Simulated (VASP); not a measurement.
# La2O (Fmmm) in VASP: relaxation of cell and atoms with PBE

Aim: the relaxation of cell and atoms of La2O with PBE.

All numbers are computed with VASP 6.6.1; they aren't measurements. Logs are shortened: lines on timing, memory, paths and dates and some standing lists are left out, and cuts for length are marked.

### Step 1. The cell of the first run

Symmetry: Fmmm, No. 69, orthorhombic system. The conventional cell has a = 3.538 Å, b = 5.123 Å, c = 14.808 Å, α = 90.00°, β = 90.00°, γ = 90.00°. La (site symmetry mm2) has 10 La at 2.99 to 3.54 Å and 4 O at 3.06 to 3.58 Å within 3.9 Å. O (site symmetry mmm) has 8 La at 3.06 to 3.58 Å and 6 O at 3.11 to 3.54 Å within 4.0 Å.

The cell was generated, and may not be a known phase.

### Step 2. Relaxation of cell and atoms, PBE

File INCAR:

```
SYSTEM = La2O
  PREC = Accurate
  ENCUT = 600
  EDIFF = 1E-7
  ISMEAR = 0
  SIGMA = 0.2
  LREAL = .FALSE.
  LASPH = .TRUE.
  NELM = 100
  ALGO = Normal
  ISIF = 3
  LWAVE = .FALSE.
  LCHARG = .FALSE.
  GGA = PE
  IBRION = 2
  NSW = 36
  EDIFFG = -0.08
```

File KPOINTS:

```
regular mesh
0
G
  7 7 7
  0 0 0
```

File POSCAR:

```
La2O
1.0
    0.0000000000      2.5617342100      7.4041945400
    1.7689336300      0.0000000000      7.4041945400
    1.7689336300      2.5617342100      0.0000000000
La O
2 1
Direct
    0.3314147900      0.3314147900      0.6685852100
    0.6685852100      0.6685852100      0.3314147900
    0.0000000000      0.0000000000      0.0000000000
```

Potentials or basis: VASP PAW PBE potentials, release 64 (La, O).

Launch:

```bash
> cat potpaw_PBE.64/La/POTCAR potpaw_PBE.64/O/POTCAR > POTCAR
> mpirun -np 1 vasp_std > vasp.out
```

OUTCAR:

```text
SYSTEM = La2O
   PREC = Accurate
   ENCUT = 600
   EDIFF = 1E-7
   ISMEAR = 0
   LREAL = .FALSE.
   LASPH = .TRUE.
   NELM = 100
   ISIF = 3
   GGA = PE
   IBRION = 2
   NSW = 36
   EDIFFG = -0.08

 ion  position               nearest neighbor table
   1  0.331  0.331  0.669-   2 2.99   2 2.99   2 3.52   2 3.52
   2  0.669  0.669  0.331-   1 2.99   1 2.99   1 3.52   1 3.52
   3  0.000  0.000  0.000-

  LATTYP: Found a face centered orthorhombic cell.
 ALAT       =     3.5378672600
 B/A-ratio  =     1.4481799467
 C/A-ratio  =     4.1856825007

  Lattice vectors:

 A1 = (   0.0000000000,   2.5617342100,   7.4041945400)
 A2 = (   1.7689336300,   0.0000000000,   7.4041945400)
 A3 = (   1.7689336300,   2.5617342100,   0.0000000000)

Analysis of symmetry for initial positions (statically):
=====================================================================
 Subroutine PRICEL returns:
 Original cell was already a primitive cell.

 Routine SETGRP: Setting up the symmetry group for a
 face centered orthorhombic supercell.

 Subroutine GETGRP returns: Found  8 space group operations
 (whereof  8 operations were pure point group operations)
 out of a pool of  8 trial point group operations.

The static configuration has the point symmetry D_2h.

Analysis of symmetry for dynamics (positions and initial velocities):
=====================================================================
 Subroutine PRICEL returns:
 Original cell was already a primitive cell.

 Routine SETGRP: Setting up the symmetry group for a
 face centered orthorhombic supercell.

 Subroutine GETGRP returns: Found  8 space group operations
 (whereof  8 operations were pure point group operations)
 out of a pool of  8 trial point group operations.

The dynamic configuration has the point symmetry D_2h.

 Subroutine INISYM returns: Found  8 space group operations
 (whereof  8 operations are pure point group operations),
 and found     1 'primitive' translations

----------------------------------------------------------------------------------------

                                     Primitive cell

  volume of cell :      67.1048

  direct lattice vectors                    reciprocal lattice vectors
     0.000000000  2.561734210  7.404194540    -0.282656167  0.195180280  0.067529290
     1.768933630  0.000000000  7.404194540     0.282656167 -0.195180280  0.067529290
     1.768933630  2.561734210  0.000000000     0.282656167  0.195180280 -0.067529290

  length of vectors
     7.834831137  7.612570064  3.113134811     0.350071501  0.350071501  0.350071501

  position of ions in fractional coordinates (direct lattice)
     0.331414790  0.331414790  0.668585210
     0.668585210  0.668585210  0.331414790
     0.000000000  0.000000000  0.000000000

  ion indices of the primitive-cell ions
   primitive index   ion index
                 1           1
                 2           2
                 3           3

----------------------------------------------------------------------------------------

 KPOINTS: regular mesh

Automatic generation of k-mesh.
 Grid dimensions read from file:
 generate k-points for:    7    7    7

 Generating k-lattice:

  Cartesian coordinates                     Fractional coordinates (reciprocal lattice)
    -0.040379452  0.027882897  0.009647041     0.142857143  0.000000000  0.000000000
     0.040379452 -0.027882897  0.009647041     0.000000000  0.142857143 -0.000000000
     0.040379452  0.027882897 -0.009647041     0.000000000 -0.000000000  0.142857143

  Length of vectors
     0.050010214  0.050010214  0.050010214

  Shift w.r.t. Gamma in fractional coordinates (k-lattice)
     0.000000000  0.000000000  0.000000000

 Subroutine IBZKPT returns following result:
 ===========================================

 Found     64 irreducible k-points:

 Following reciprocal coordinates:
            Coordinates               Weight
  0.000000  0.000000  0.000000      1.000000
  0.142857 -0.000000 -0.000000      8.000000
  0.285714 -0.000000 -0.000000      8.000000
  0.428571 -0.000000 -0.000000      8.000000
  0.142857  0.142857  0.000000      2.000000
  0.285714  0.142857 -0.000000      8.000000
[... 16 lines left out ...]
  0.000000  0.142857  0.142857      2.000000
  0.285714  0.142857  0.142857      4.000000
 [... further k-points ...]
   k-points           NKPTS =     64   k-points in BZ     NKDIM =     64   number of bands    NBANDS=     18
   number of dos      NEDOS =    301   number of ions     NIONS =      3
   total plane-waves  NPLWV = 114688
   dimension x,y,z NGX =    64 NGY =   64 NGZ =   28
   dimension x,y,z NGXF=   128 NGYF=  128 NGZF=   56
   ions per type =               2   1
   NGX,Y,Z   is equivalent  to a cutoff of  13.58, 13.98, 14.95 a.u.
   NGXF,Y,Z  is equivalent  to a cutoff of  27.16, 27.95, 29.90 a.u.
 SYSTEM =  La2O
   PREC   = accura    normal or accurate (medium, high low for compatibility)
   ISTART =      0    job   : 0-new  1-cont  2-samecut
   ICHARG =      2    charge: 1-file 2-atom 10-const
   ISPIN  =      1    spin polarized calculation?
   LNONCOLLINEAR =      F non collinear calculations
   LSORBIT =      F    spin-orbit coupling
   LASPH  =      T    aspherical Exc in radial PAW
   ENCUT  =  600.0 eV  44.10 Ry    6.64 a.u.  15.65 15.20  6.22*2*pi/ulx,y,z
   NELM   =    100;   NELMIN=  2; NELMDL= -5     # of ELM steps
   EDIFF  = 0.1E-06   stopping-criterion for ELM
   LREAL  =      F    real-space projection
   EDIFFG = -.8E-01   stopping-criterion for IOM
   NSW    =     36    number of steps for IOM
   IBRION =      2    ionic relax: 0-MD 1-quasi-New 2-CG
   NFREE  =      1    steps in history (QN), initial steepest desc. (CG)
   ISIF   =      3    stress and relaxation
   ISYM   =      2    0-nonsym 1-usesym 2-fastsym
   POTIM  = 0.5000    time-step for ionic-motion
   TEBEG  =    0.0;   TEEND  =   0.0 temperature during run
   PSTRESS=    0.0 pullay stress
   NELECT =      28.0000    total number of electrons
   NUPDOWN=      -1.0000    fix difference up-down
   EMIN   =  10.00;   EMAX   =-10.00  energy-range for DOS
   EFERMI =   0.00;   METHOD = LEGACY
   ISMEAR =     0;   SIGMA  =   0.20  broadening in eV -4-tet -1-fermi 0-gaus
   EFERMI_NEDOS =   21; number of points for ismear=-14 and -15
   IALGO  =     38    algorithm
   IMIX   =      4    mixing-type and parameters
     AMIX     =   0.40;   BMIX     =  1.00
     AMIX_MAG =   1.60;   BMIX_MAG =  1.00
  volume/ion in A,a.u.               =      22.37       150.95
  Fermi-wavevector in a.u.,A,eV,Ry     =   1.223328  2.311755 20.361557  1.496532
  Thomas-Fermi vector in A             =   2.358443
   LORBIT       =      0    0 simple, 1 ext, 2 COOP (PROOUT), +10 PAW based schemes
   GGA     = PE    functional components
   LHFCALC =     F    Hartree Fock is set to
   AEXX    =    0.0000 exact exchange contribution
   IVDW    =     0    specifies the selected vdW correction
   LEPSILON=     F    determine dielectric tensor
   LRPA    =     F    only Hartree local field effects (RPA)
 conjugate gradient relaxation of ions
 non-spin polarized calculation
 Gauss-broadening in eV      SIGMA  =   0.20
  energy-cutoff  :      600.00
  volume of cell :       67.10
 maximum number of plane-waves:      2254
   NGX = 31   NGY = 31   NGZ = 13

--------------------------------------- Ionic step        1  -------------------------------------------

 number of electron      28.0000001 magnetization

 Free energy of the ion-electron system (eV)
  ---------------------------------------------------
  ext. energy  EPLUGINS =         0.00000000
  ---------------------------------------------------
  free energy    TOTEN  =       -14.45953842 eV

  energy without entropy =      -14.38604720  energy(sigma->0) =      -14.42279281

------------------------ aborting loop because EDIFF is reached ----------------------------------------

  FORCE on cell =-STRESS in cart. coord.  units (eV):
  Direction    XX          YY          ZZ          XY          YZ          ZX
  --------------------------------------------------------------------------------------
  -------------------------------------------------------------------------------------
  Total        4.2128395     10.9297662    -11.8248482      0.0000000      0.0000000      0.0000000
  in kB      100.5847354    260.9564481   -282.3272076      0.0000000      0.0000000      0.0000000
  external PRESSURE =      26.4046586 kB  Pullay stress =       0.0000000 kB
[... 92 lines left out ...]
  FREE ENERGIE OF THE ION-ELECTRON SYSTEM (eV)
  ---------------------------------------------------
  free  energy   TOTEN  =       -18.6968283381 eV

  energy  without entropy=      -18.6484661602  energy(sigma->0) =      -18.67264725

[... ionic steps 4 to 9 ...]

--------------------------------------- Ionic step       10  -------------------------------------------

 number of electron      28.0000001 magnetization

------------------------ aborting loop because EDIFF is reached ----------------------------------------

  FORCE on cell =-STRESS in cart. coord.  units (eV):
  Direction    XX          YY          ZZ          XY          YZ          ZX
  --------------------------------------------------------------------------------------
  -------------------------------------------------------------------------------------
  Total        0.1840099     -0.0276320      0.0439314     -0.0000000      0.0000000      0.0000000
  in kB        4.1630991     -0.6251546      0.9939185     -0.0000000      0.0000000      0.0000000
  external PRESSURE =       1.5106210 kB  Pullay stress =       0.0000000 kB
[... 59 lines left out ...]
  energy  without entropy=      -19.3271027076  energy(sigma->0) =      -19.33879010

--------------------------------------- Ionic step       12  -------------------------------------------

 number of electron      28.0000000 magnetization

 Free energy of the ion-electron system (eV)
  ---------------------------------------------------
  ext. energy  EPLUGINS =         0.00000000
  ---------------------------------------------------
  free energy    TOTEN  =       -19.35048186 eV

  energy without entropy =      -19.32710819  energy(sigma->0) =      -19.33879502

 E-fermi :   9.1802     XC(G=0): -10.2015

 val. band max:        9.1509596147   @ k =   0.4286   0.1429   0.0000
 cond. band min:       9.2135433587   @ k =  -0.1429   0.0000   0.1429
 fundamental gap:      0.0625837440
 Fermi energy:         9.1801505785

 k-point     1 :       0.0000    0.0000    0.0000
  band No.  band energies     occupation
      1     -23.8992      2.00000
      2     -23.3322      2.00000
      3     -10.8087      2.00000
      4      -7.2156      2.00000
      5      -6.9478      2.00000
      6      -6.9155      2.00000
[... 10 lines left out ...]
     17      10.4843      0.00000
     18      10.5349      0.00000
[... 466 lines left out ...]
      2     -23.3296      2.00000
      3     -10.7031      2.00000
      4      -7.4744      2.00000
      5      -7.1395      2.00000
      6      -7.0210      2.00000
[... 10 lines left out ...]
     17      10.1291      0.00000
     18      10.6465      0.00000

 [... further k-points ...]

------------------------ aborting loop because EDIFF is reached ----------------------------------------

  FORCE on cell =-STRESS in cart. coord.  units (eV):
  Direction    XX          YY          ZZ          XY          YZ          ZX
  --------------------------------------------------------------------------------------
  -------------------------------------------------------------------------------------
  Total       -0.0014051      0.0068328     -0.2293014     -0.0000000      0.0000000      0.0000000
  in kB       -0.0318224      0.1547443     -5.1930124     -0.0000000      0.0000000      0.0000000
  external PRESSURE =      -1.6900302 kB  Pullay stress =       0.0000000 kB
[... 18 lines left out ...]
  FREE ENERGIE OF THE ION-ELECTRON SYSTEM (eV)
  ---------------------------------------------------
  free  energy   TOTEN  =       -19.3504818575 eV

  energy  without entropy=      -19.3271081922  energy(sigma->0) =      -19.33879502

 reached required accuracy - stopping structural energy minimisation
```

Wall time 39 min (1 thread of Intel Xeon Platinum 8488C (Sapphire Rapids), shared host); peak memory 0.46 GiB.

Results:

| Item | Value |
| --- | --- |
| Free energy | -19.3505 eV |
| Relaxed volume | 23.58 Å³/atom |
| Relaxed cell | a = 6.904 Å, b = 6.300 Å, c = 3.762 Å, α = 82.51°, β = 64.79°, γ = 32.70° |
| Space group after relaxing (to 0.1 Å) | Fmmm (No. 69) |
| Energy gained by relaxing | 1630.3 meV/atom |
| Ionic steps | 12 |
| Pressure after relaxing | -0.2 GPa |
| Largest force after relaxing | 0.011 eV/Å |
| Band gap on the k mesh | zero (bands 14 and 15 overlap by 0.64 eV) |

Forces in eV/Å, atoms in the order of the input:
```
La   0.000  0.000 -0.011
La   0.000  0.000  0.011
O    0.000  0.000  0.000
```

Stress tensor (GPa, compression positive):
```
 0.00  0.00  0.00
 0.00  0.02  0.00
 0.00  0.00 -0.52
```

Step by step:
```
step  energy change (eV)  largest force (eV/Å)  pressure (GPa)  volume (Å³)
   1              0.0000                3.4519            2.64        67.10
   2             -4.0294                2.9217           -2.20        68.22
   3             -4.2373                2.3621           -0.61        67.73
   4             -4.2373                2.1600            0.01        67.53
   5             -4.7168                1.0488            4.62        67.95
   6             -4.7363                0.5762            3.45        67.92
   7             -4.8769                0.0618           -1.57        72.94
   8             -4.8808                0.1521           -0.94        72.17
   9             -4.8889                0.1814            0.09        70.89
  10             -4.8889                0.1821            0.15        70.82
  11             -4.8909                0.0178           -0.16        70.75
  12             -4.8909                0.0111           -0.17        70.75
```

Final structure:
```cif
data_structure
_symmetry_space_group_name_H-M 'P 1'
_symmetry_Int_Tables_number 1
_cell_length_a 6.9039
_cell_length_b 6.3001
_cell_length_c 3.7621
_cell_angle_alpha 82.509
_cell_angle_beta 64.789
_cell_angle_gamma 32.702
_cell_volume 70.75
loop_
_atom_site_label
_atom_site_type_symbol
_atom_site_fract_x
_atom_site_fract_y
_atom_site_fract_z
_atom_site_occupancy
La1 La 0.35602 0.35602 0.64398 1
La2 La 0.64398 0.64398 0.35602 1
O1 O 0.00000 0.00000 0.00000 1
```

Levels at points of the mesh, in eV from the Fermi level:
| k point | band 12 | band 13 | band 14 | band 15 | band 16 | band 17 |
| --- | --- | --- | --- | --- | --- | --- |
| (0.00, 0.00, 0.00) | -3.68 | -2.05 | -1.13 | 0.33 | 1.24 | 1.30 |

Caveat: a cell axis changed by over 15 % at a fixed basis, so the end point is rough; spin-orbit coupling is left out, which moves the levels of the heavy elements.

The gap in the log of VASP goes by the Fermi energy; the results here count the filled bands.